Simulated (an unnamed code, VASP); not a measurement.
# InSb in VASP and in the unnamed code

Contents of INCAR:

```
PREC = Accurate
ENCUT = 500
EDIFF = 1E-6
ISMEAR = 0
SIGMA = 0.2
LREAL = False
LASPH = True
NELM = 120
ALGO = Normal
ISIF = 2
LWAVE = False
LCHARG = False
GGA = PE
NBANDS = 26
GGA_COMPAT = False
```

KPOINTS

```
regular mesh
0
Gamma
  4 4 7
```

POSCAR

```
InSb
1.0
    5.9204200000      0.0000000000      0.0000000000
    0.0000000000      5.9380040000      0.0000000000
    0.0000000000      0.0000000000      3.2224990000
In Sb
2 2
Direct
    0.0000000000      0.0000000000      0.0088050000
    0.5000000000      0.5000000000      0.9911950000
    0.0000000000      0.5000000000      0.2769970000
    0.5000000000      0.0000000000      0.7230030000
```

Input for the unnamed code:

```yaml
crystal:
  lattice:
    - [5.92042, 0.0, 0.0]
    - [0.0, 5.938004, 0.0]
    - [0.0, 0.0, 3.222499]
  atoms:
    - { symbol: In, position: [0.0, 0.0, 0.008805] }
    - { symbol: In, position: [0.5, 0.5, 0.991195] }
    - { symbol: Sb, position: [0.0, 0.5, 0.276997] }
    - { symbol: Sb, position: [0.5, 0.0, 0.723003] }
basis:
  ecutwfc: 420
kpoints:
  mp_grid: { grid: [4, 4, 7] }
hamiltonian:
  xc: pbe
scf:
  occupations: { method: gaussian, width: 0.2 }
output:
  forces: true
  stress: true
  eigenvalues: true
```

Alike in both runs: task single point; functional PBE; k mesh 4 × 4 × 7; occupations gaussian, width 0.2 eV; no spin polarisation.

```csv
,VASP,unnamed code
version,VASP 6.6.1,unnamed code
potentials or method,"VASP PAW PBE potentials, release 64 (In_d, Sb)","scalar-relativistic, plane waves, PAW"
plane-wave cutoff (eV),500,420
valence electrons in the cell,36,56
```

The unnamed code gave:

```
gap on the k mesh at the Fermi level (eV)                     : none
pressure (GPa)                                                : 0.1
traceless stress, the component that is largest in VASP (GPa) : 0.30
rms of the force components (eV/Å)                            : 0.006
```

**Question.** Estimate VASP's values.

**Answer.** gap on the k mesh at the Fermi level (eV): none; pressure (GPa): 0.1; traceless stress, the component that is largest in VASP (GPa): 0.29; rms of the force components (eV/Å): 0.006.

Atom by atom the forces differ by 0.000 eV/Å (rms over components). A gap of «none» marks a metal or a gap that the smearing closes. With one functional, cell and mesh, what is left measures potentials, basis and numerics. VASP's potentials hold 36 valence electrons a cell and the unnamed code's 56, so a difference there can come from the potentials and not from the codes.

Neither program's run includes spin-orbit coupling.

Time and hardware:

|  | VASP | unnamed code |
| --- | --- | --- |
| wall time | not given | 11 s |
| run on | 1 core | 1 thread |
| processor | Intel Xeon 8259CL | Intel Xeon at 2.7 GHz |
| launch command | `mpirun -np 1 vasp_std > vasp.out` | `dft run input.yaml --threads 1 --pin off --max-ram 2560MiB --backend cpu --events-out ev --progress --plain --runs-dir out` |

Each run was timed once on a host shared with other jobs, which can slow it. A time includes anything else that the run computed. The unnamed code was a development build.
